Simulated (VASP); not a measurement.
Here is a VASP 6.6.1 calculation.

The input INCAR:

```
SYSTEM = Ta4Ti
  PREC = Accurate
  ENCUT = 520
  EDIFF = 1E-6
  ISMEAR = 0
  SIGMA = 0.1
  LREAL = .False.
  LASPH = .True.
  NELM = 60
  ALGO = Fast
  ISIF = 2
  LWAVE = .False.
  LCHARG = .False.
  GGA = PE
  NBANDS = 36
```

Contents of KPOINTS:

```
Automatic mesh
0
Gamma
  4 4 4
  0 0 0
```

The input POSCAR:

```
Ta4Ti
1.0
    4.6617377043      0.0000000000      0.0000000000
    0.0000000000      4.6617377043      0.0000000000
    0.0000000000      0.0000000000      4.6617377043
Ti Ta
1 4
Direct
    0.5000000000      0.5000000000      0.5000000000
    0.0000000000      0.0000000000      0.0000000000
    0.5000000000      0.5000000000      0.0000000000
    0.5000000000      0.0000000000      0.5000000000
    0.0000000000      0.5000000000      0.5000000000
```

Potentials or basis: VASP PAW PBE potentials, release 64 (Ti_sv, Ta_pv).

Launch:

```bash
$ cat potpaw_PBE.64/Ti_sv/POTCAR potpaw_PBE.64/Ta_pv/POTCAR > POTCAR
$ mpirun -np 1 vasp_std > vasp.out
```

Problem. What does it give for the pressure?

Solution. 0.1 GPa.

Problem. Predict the band gap on the k mesh.

Solution. Zero (bands 28 and 29 overlap by 0.43 eV).

Caveat: spin-orbit coupling is left out, which moves the levels of the heavy elements.

The PBE single point behind this (5 atoms in its input) took 5 min on one MPI rank of Intel Xeon 8259CL. The host was shared with other jobs, which can slow a run.
